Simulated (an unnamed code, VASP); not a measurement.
**Two plane-wave programs on Ta**

The input INCAR:

```
SYSTEM = Ta
PREC = Accurate
ENCUT = 520
EDIFF = 1E-6
ISMEAR = 0
SIGMA = 0.15
LREAL = .FALSE.
LASPH = .TRUE.
NELM = 80
ALGO = Fast
ISIF = 2
LWAVE = .FALSE.
LCHARG = .TRUE.
GGA = PE
LELF = .TRUE.
LVHAR = .TRUE.
NBANDS = 18
```

KPOINTS

```
regular mesh
0
G
  22 22 14
  0 0 0
```

File POSCAR:

```
Ta
1.0
   -1.6593948201      1.6593948201      1.6593948201
    1.6593948201     -1.6593948201      1.6593948201
    3.3187896402      3.3187896402      0.0000000000
Ta
2
Direct
   -0.0106530823      0.0106530823      0.0000000000
    0.5106530823      0.4893469177      0.5000000000
```

Input for the unnamed code:

```yaml
crystal:
  lattice:
    - [-1.6593948201, 1.6593948201, 1.6593948201]
    - [1.6593948201, -1.6593948201, 1.6593948201]
    - [3.3187896402, 3.3187896402, 0.0]
  atoms:
    - { symbol: Ta, position: [-0.0106530823, 0.0106530823, 0.0] }
    - { symbol: Ta, position: [0.5106530823, 0.4893469177, 0.5] }
basis:
  ecutwfc: 420
kpoints:
  mp_grid: { grid: [22, 22, 14] }
hamiltonian:
  xc: pbe
scf:
  occupations: { method: gaussian, width: 0.15 }
output:
  forces: true
  stress: true
  eigenvalues: true
```

Change from the starting cell: mode 4 (88.7 1/cm) frozen in, largest displacement +0.050 Å.

Alike in both runs: task single point; functional PBE; k mesh 22 × 22 × 14; occupations gaussian, width 0.15 eV; no spin polarisation.

```csv
,VASP,unnamed code
version,VASP 6.6.1,unnamed code
potentials or method,"VASP PAW PBE potentials, release 64 (Ta_pv)","scalar-relativistic, plane waves, PAW"
plane-wave cutoff (eV),520,420
valence electrons in the cell,22,26
```

```csv
,VASP,unnamed code,unnamed code less VASP
gap on the k mesh at the Fermi level (eV),none,none,-
pressure (GPa),0.4,0.3,-0.11
"traceless stress, the component that is largest in VASP (GPa)",-0.06,-0.06,0.000
rms of the force components (eV/Å),0.150,0.150,+0.0001
```

Atom by atom the forces differ by 0.000 eV/Å (rms over components). A gap of «none» marks a metal or a gap that the smearing closes. With one functional, cell and mesh, what is left measures potentials, basis and numerics. VASP's potentials hold 22 valence electrons a cell and the unnamed code's 26, so a difference there can come from the potentials and not from the codes.

Spin-orbit coupling is off throughout.

Cost of the runs:

- unnamed code: 33 s of wall time on 2 threads of an Intel Xeon at 2.5 GHz (Skylake/Cascade Lake), started by `dft run input.yaml --threads 2 --pin off --max-ram 5120MiB --backend cpu --events-out ev --progress --plain --runs-dir out`.

Each time is that of a single run on a shared host, so it is rough. A time includes anything else that the run computed. The unnamed code was a development build. These times show the scale of the cost.
